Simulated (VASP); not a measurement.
# Mo (Im-3m) in VASP: notebook

Runs on Mo. Level: PBE. Tasks: single point.

All numbers are computed with VASP 6.6.1; they aren't measurements. Logs are shortened: lines on timing, memory, paths and dates and some standing lists are left out, and cuts for length are marked.

## 1. The cell of the first run

Symmetry: Im-3m, No. 229, cubic system. Conventional cell: a = 3.163 Å, b = 3.163 Å, c = 3.163 Å, α = 90.00°, β = 90.00°, γ = 90.00°. Mo (site symmetry m-3m) has 14 Mo at 2.74 to 3.16 Å within 3.6 Å.

## 2. Single point, PBE

INCAR reads:

```
SYSTEM = Mo
ALGO = Normal
EDIFF = 1E-6
ENCUT = 500
GGA = PE
GGA_COMPAT = .FALSE.
ISIF = 2
ISMEAR = 0
LASPH = .TRUE.
LCHARG = .TRUE.
LELF = .TRUE.
LREAL = .FALSE.
LVHAR = .TRUE.
LWAVE = .FALSE.
NBANDS = 13
NELM = 120
PREC = Accurate
SIGMA = 0.1
```

KPOINTS reads:

```
k-points
0
G
  8 8 8
  0 0 0
```

POSCAR reads:

```
Mo
1.0
   -1.5815890496      1.5815890496      1.5815890496
    1.5815890496     -1.5815890496      1.5815890496
    1.5815890496      1.5815890496     -1.5815890496
Mo
1
Direct
    0.0000000000      0.0000000000      0.0000000000
```

Potentials or basis: VASP PAW PBE potentials, release 64 (Mo_sv).

Launch:

```bash
$ cat potpaw_PBE.64/Mo_sv/POTCAR > POTCAR
$ mpirun -np 1 vasp_std > vasp.out
```

OUTCAR:

```text
SYSTEM = Mo
   EDIFF = 1E-6
   ENCUT = 500
   GGA = PE
   ISIF = 2
   ISMEAR = 0
   LASPH = .TRUE.
   LREAL = .FALSE.
   NELM = 120
   PREC = Accurate

 ion  position               nearest neighbor table
   1  0.000  0.000  0.000-

  LATTYP: Found a body centered cubic cell.
 ALAT       =     3.1631780992

  Lattice vectors:

 A1 = (  -1.5815890496,   1.5815890496,   1.5815890496)
 A2 = (   1.5815890496,  -1.5815890496,   1.5815890496)
 A3 = (   1.5815890496,   1.5815890496,  -1.5815890496)

Analysis of symmetry for initial positions (statically):
=====================================================================
 Subroutine PRICEL returns:
 Original cell was already a primitive cell.

 Routine SETGRP: Setting up the symmetry group for a
 body centered cubic supercell.

 Subroutine GETGRP returns: Found 48 space group operations
 (whereof 48 operations were pure point group operations)
 out of a pool of 48 trial point group operations.

The static configuration has the point symmetry O_h .

Analysis of symmetry for dynamics (positions and initial velocities):
=====================================================================
 Subroutine PRICEL returns:
 Original cell was already a primitive cell.

 Routine SETGRP: Setting up the symmetry group for a
 body centered cubic supercell.

 Subroutine GETGRP returns: Found 48 space group operations
 (whereof 48 operations were pure point group operations)
 out of a pool of 48 trial point group operations.

The dynamic configuration has the point symmetry O_h .

 Subroutine INISYM returns: Found 48 space group operations
 (whereof 48 operations are pure point group operations),
 and found     1 'primitive' translations

----------------------------------------------------------------------------------------

                                     Primitive cell

  volume of cell :      15.8249

  direct lattice vectors                    reciprocal lattice vectors
    -1.581589050  1.581589050  1.581589050     0.000000000  0.316137748  0.316137748
     1.581589050 -1.581589050  1.581589050     0.316137748  0.000000000  0.316137748
     1.581589050  1.581589050 -1.581589050     0.316137748  0.316137748  0.000000000

  length of vectors
     2.739392591  2.739392591  2.739392591     0.447086290  0.447086290  0.447086290

  position of ions in fractional coordinates (direct lattice)
     0.000000000  0.000000000  0.000000000

  ion indices of the primitive-cell ions
   primitive index   ion index
                 1           1

----------------------------------------------------------------------------------------

 KPOINTS: k-points

Automatic generation of k-mesh.
 Grid dimensions read from file:
 generate k-points for:    8    8    8

 Generating k-lattice:

  Cartesian coordinates                     Fractional coordinates (reciprocal lattice)
     0.000000000  0.039517218  0.039517218     0.125000000  0.000000000  0.000000000
     0.039517218  0.000000000  0.039517218     0.000000000  0.125000000  0.000000000
     0.039517218  0.039517218  0.000000000     0.000000000  0.000000000  0.125000000

  Length of vectors
     0.055885786  0.055885786  0.055885786

  Shift w.r.t. Gamma in fractional coordinates (k-lattice)
     0.000000000  0.000000000  0.000000000

 Subroutine IBZKPT returns following result:
 ===========================================

 Found     29 irreducible k-points:

 Following reciprocal coordinates:
            Coordinates               Weight
  0.000000  0.000000  0.000000      1.000000
  0.125000  0.000000  0.000000     12.000000
  0.250000  0.000000  0.000000     12.000000
  0.375000  0.000000  0.000000     12.000000
  0.500000  0.000000  0.000000      6.000000
  0.125000  0.125000  0.000000     24.000000
[... 16 lines left out ...]
 -0.250000  0.250000  0.250000      6.000000
 -0.375000  0.375000  0.250000     24.000000
 [... further k-points ...]
   k-points           NKPTS =     29   k-points in BZ     NKDIM =     29   number of bands    NBANDS=     13
   number of dos      NEDOS =    301   number of ions     NIONS =      1
   total plane-waves  NPLWV =   8000
   dimension x,y,z NGX =    20 NGY =   20 NGZ =   20
   dimension x,y,z NGXF=    40 NGYF=   40 NGZF=   40
   ions per type =               1
   NGX,Y,Z   is equivalent  to a cutoff of  12.14, 12.14, 12.14 a.u.
   NGXF,Y,Z  is equivalent  to a cutoff of  24.27, 24.27, 24.27 a.u.
 SYSTEM =  Mo
   PREC   = accura    normal or accurate (medium, high low for compatibility)
   ISTART =      0    job   : 0-new  1-cont  2-samecut
   ICHARG =      2    charge: 1-file 2-atom 10-const
   ISPIN  =      1    spin polarized calculation?
   LNONCOLLINEAR =      F non collinear calculations
   LSORBIT =      F    spin-orbit coupling
   LASPH  =      T    aspherical Exc in radial PAW
   ENCUT  =  500.0 eV  36.75 Ry    6.06 a.u.   4.99  4.99  4.99*2*pi/ulx,y,z
   NELM   =    120;   NELMIN=  2; NELMDL= -5     # of ELM steps
   EDIFF  = 0.1E-05   stopping-criterion for ELM
   LREAL  =      F    real-space projection
   EDIFFG = 0.1E-04   stopping-criterion for IOM
   NSW    =      0    number of steps for IOM
   IBRION =     -1    ionic relax: 0-MD 1-quasi-New 2-CG
   NFREE  =      0    steps in history (QN), initial steepest desc. (CG)
   ISIF   =      2    stress and relaxation
   ISYM   =      2    0-nonsym 1-usesym 2-fastsym
   POTIM  = 0.5000    time-step for ionic-motion
   TEBEG  =    0.0;   TEEND  =   0.0 temperature during run
   PSTRESS=    0.0 pullay stress
   NELECT =      14.0000    total number of electrons
   NUPDOWN=      -1.0000    fix difference up-down
   EMIN   =  10.00;   EMAX   =-10.00  energy-range for DOS
   EFERMI =   0.00;   METHOD = LEGACY
   ISMEAR =     0;   SIGMA  =   0.10  broadening in eV -4-tet -1-fermi 0-gaus
   EFERMI_NEDOS =   21; number of points for ismear=-14 and -15
   IALGO  =     38    algorithm
   IMIX   =      4    mixing-type and parameters
     AMIX     =   0.40;   BMIX     =  1.00
     AMIX_MAG =   1.60;   BMIX_MAG =  1.00
  volume/ion in A,a.u.               =      15.82       106.79
  Fermi-wavevector in a.u.,A,eV,Ry     =   1.571583  2.969860 33.604644  2.469872
  Thomas-Fermi vector in A             =   2.673145
   LORBIT       =      0    0 simple, 1 ext, 2 COOP (PROOUT), +10 PAW based schemes
   GGA     = PE    functional components
   LHFCALC =     F    Hartree Fock is set to
   AEXX    =    0.0000 exact exchange contribution
   IVDW    =     0    specifies the selected vdW correction
   LEPSILON=     F    determine dielectric tensor
   LRPA    =     F    only Hartree local field effects (RPA)
 non-spin polarized calculation
 Gauss-broadening in eV      SIGMA  =   0.10
  energy-cutoff  :      500.00
  volume of cell :       15.82
 maximum number of plane-waves:       420
   NGX =  9   NGY =  9   NGZ =  9

 number of electron      14.0000004 magnetization

 Free energy of the ion-electron system (eV)
  ---------------------------------------------------
  ext. energy  EPLUGINS =         0.00000000
  ---------------------------------------------------
  free energy    TOTEN  =       -10.91526614 eV

  energy without entropy =      -10.91100418  energy(sigma->0) =      -10.91313516

 E-fermi :  12.2722     XC(G=0): -13.3230

 val. band max:       12.2663492525   @ k =  -0.2500   0.2500   0.1250
 cond. band min:      12.3741047221   @ k =   0.3750   0.0000   0.0000
 fundamental gap:      0.1077554697
 Fermi energy:        12.2722103685

 k-point     1 :       0.0000    0.0000    0.0000
  band No.  band energies     occupation
      1     -48.8935      2.00000
      2     -22.1870      2.00000
      3     -22.1870      2.00000
      4     -22.1870      2.00000
      5       5.2014      2.00000
      6      11.0504      2.00000
      7      11.0504      2.00000
      8      11.0504      2.00000
      9      14.0308      0.00000
     10      14.0308      0.00000
     11      27.2096      0.00000
     12      27.2096      0.00000
     13      27.2096      0.00000

 k-point     2 :       0.1250    0.0000    0.0000
  band No.  band energies     occupation
      1     -48.8574      2.00000
      2     -22.3960      2.00000
      3     -22.2519      2.00000
      4     -22.1885      2.00000
      5       5.8529      2.00000
      6      10.6935      2.00000
      7      10.9620      2.00000
      8      11.6800      2.00000
      9      13.6063      0.00000
     10      14.0490      0.00000
     11      27.6122      0.00000
     12      28.3099      0.00000
     13      28.3286      0.00000

 k-point     3 :       0.2500    0.0000    0.0000
  band No.  band energies     occupation
      1     -48.7691      2.00000
      2     -22.8826      2.00000
      3     -22.4058      2.00000
      4     -22.1922      2.00000
      5       7.1612      2.00000
      6       9.9383      2.00000
      7      10.8474      2.00000
      8      13.4268      0.00000
      9      13.5092      0.00000
     10      14.1882      0.00000
     11      27.1554      0.00000
     12      28.4380      0.00000
     13      31.2947      0.00000
[... 305 lines left out ...]
 k-point    23 :      -0.2500    0.2500    0.2500
  band No.  band energies     occupation
      1     -48.6624      2.00000
      2     -22.9081      2.00000
      3     -22.6434      2.00000
      4     -22.6434      2.00000
      5       8.6681      2.00000
      6       9.7779      2.00000
      7      11.7799      2.00000
      8      11.7799      2.00000
      9      13.2494      0.00000
     10      15.7580      0.00000
     11      27.5288      0.00000
     12      30.5319      0.00000
     13      30.8362      0.00000

 k-point    24 :      -0.3750    0.3750    0.2500
  band No.  band energies     occupation
      1     -48.5858      2.00000
      2     -23.1870      2.00000
      3     -22.8059      2.00000
      4     -22.6831      2.00000
      5       8.5180      2.00000
      6       9.0709      2.00000
      7      11.7751      2.00000
      8      12.5973      0.00000
      9      15.2280      0.00000
     10      17.3107      0.00000
     11      26.0472      0.00000
     12      28.0645      0.00000
     13      29.1566      0.00000

 [... further k-points ...]

------------------------ aborting loop because EDIFF is reached ----------------------------------------

  FORCE on cell =-STRESS in cart. coord.  units (eV):
  Direction    XX          YY          ZZ          XY          YZ          ZX
  --------------------------------------------------------------------------------------
  -------------------------------------------------------------------------------------
  Total        0.0529876      0.0529876      0.0529876      0.0000000      0.0000000     -0.0000000
  in kB        5.3646818      5.3646818      5.3646818      0.0000000      0.0000000     -0.0000000
  external PRESSURE =       5.3646818 kB  Pullay stress =       0.0000000 kB

 VOLUME and BASIS-vectors are now :
 -----------------------------------------------------------------------------
  energy-cutoff  :      500.00
  volume of cell :       15.82
      direct lattice vectors                 reciprocal lattice vectors
    -1.581589050  1.581589050  1.581589050     0.000000000  0.316137748  0.316137748
     1.581589050 -1.581589050  1.581589050     0.316137748  0.000000000  0.316137748
     1.581589050  1.581589050 -1.581589050     0.316137748  0.316137748  0.000000000

 POSITION                                       TOTAL-FORCE (eV/Angst)
 -----------------------------------------------------------------------------------
      0.00000      0.00000      0.00000        -0.000000     -0.000000      0.000000
 -----------------------------------------------------------------------------------
    total drift:                                0.000000      0.000000      0.000000

  FREE ENERGIE OF THE ION-ELECTRON SYSTEM (eV)
  ---------------------------------------------------
  free  energy   TOTEN  =       -10.9152661353 eV

  energy  without entropy=      -10.9110041770  energy(sigma->0) =      -10.91313516
```

It took 4.8 s on 1 thread of Intel Xeon (Emerald Rapids), shared host; peak memory 0.12 GiB.

Results:

| Quantity | Value |
| --- | --- |
| Free energy | -10.9153 eV |
| Pressure | 0.5 GPa |
| Band gap on the k mesh | zero (bands 7 and 8 overlap by 5.25 eV) |

Levels at points of the mesh, in eV from the Fermi level:
```csv
k point,band 3,band 4,band 5,band 6,band 7,band 8,band 9,band 10,band 11,band 12
"(0.00, 0.00, 0.00)",-34.46,-34.46,-7.07,-1.22,-1.22,-1.22,1.76,1.76,14.94,14.94
"(0.50, 0.00, 0.00)",-34.89,-34.47,-5.13,-3.22,1.70,1.78,2.40,4.77,11.58,12.06
"(0.50, 0.50, 0.50)",-35.39,-35.39,-5.22,-5.22,4.03,4.03,4.03,9.09,9.09,9.09
```

## 3. Single point, PBE

This run uses another cell than the first one, of 15.78 Å³/atom.

INCAR reads:

```
SYSTEM = Mo
PREC     = Accurate       ! precision mode
ENCUT    = 500            ! plane-wave cutoff, eV
EDIFF    = 1E-6           ! SCF threshold, eV
ISMEAR   = 0              ! smearing method
SIGMA    = 0.1            ! smearing width, eV
LREAL    = .False.        ! projectors in reciprocal space
LASPH    = .True.         ! aspherical terms in the spheres
NELM     = 120            ! most SCF steps
ALGO     = Normal         ! electronic algorithm
ISIF     = 2              ! what is computed and relaxed
LWAVE    = .False.        ! write WAVECAR
LCHARG   = .True.         ! write CHGCAR
GGA      = PE             ! functional
LELF     = .True.         ! ELF
LVHAR    = .True.       
NBANDS   = 13             ! bands
GGA_COMPAT= .False.
```

KPOINTS reads:

```
regular mesh
0
Gamma
  18 18 18
  0 0 0
```

POSCAR reads:

```
Mo
1.0
   -1.5802005311      1.5802005311      1.5802005311
    1.5802005311     -1.5802005311      1.5802005311
    1.5802005311      1.5802005311     -1.5802005311
Mo
1
Direct
    0.0000000000      0.0000000000      0.0000000000
```

Potentials or basis: VASP PAW PBE potentials, release 64 (Mo_sv).

Launch:

```bash
$ cat potpaw_PBE.64/Mo_sv/POTCAR > POTCAR
$ mpirun -np 1 vasp_std > vasp.out
```

Wall time 21 s (1 thread of Intel Xeon 8481C, shared host); peak memory 0.15 GiB.

Results (log left out):

* Free energy: -10.9349 eV
* Pressure: 0.5 GPa
* Band gap on the k mesh: zero (bands 7 and 8 overlap by 5.27 eV)

Levels at points of the mesh, in eV from the Fermi level:
```tsv
k point	band 3	band 4	band 5	band 6	band 7	band 8	band 9	band 10	band 11	band 12
(0.00, 0.00, 0.00)	-34.59	-34.59	-7.22	-1.36	-1.36	-1.36	1.63	1.63	14.80	14.80
(0.50, 0.00, 0.00)	-35.02	-34.60	-5.28	-3.37	1.57	1.65	2.27	4.66	11.48	11.92
(0.50, 0.50, 0.50)	-35.52	-35.52	-5.38	-5.38	3.91	3.91	3.91	8.97	8.97	8.97
```

The gap in the log of VASP goes by the Fermi energy; the results here count the filled bands.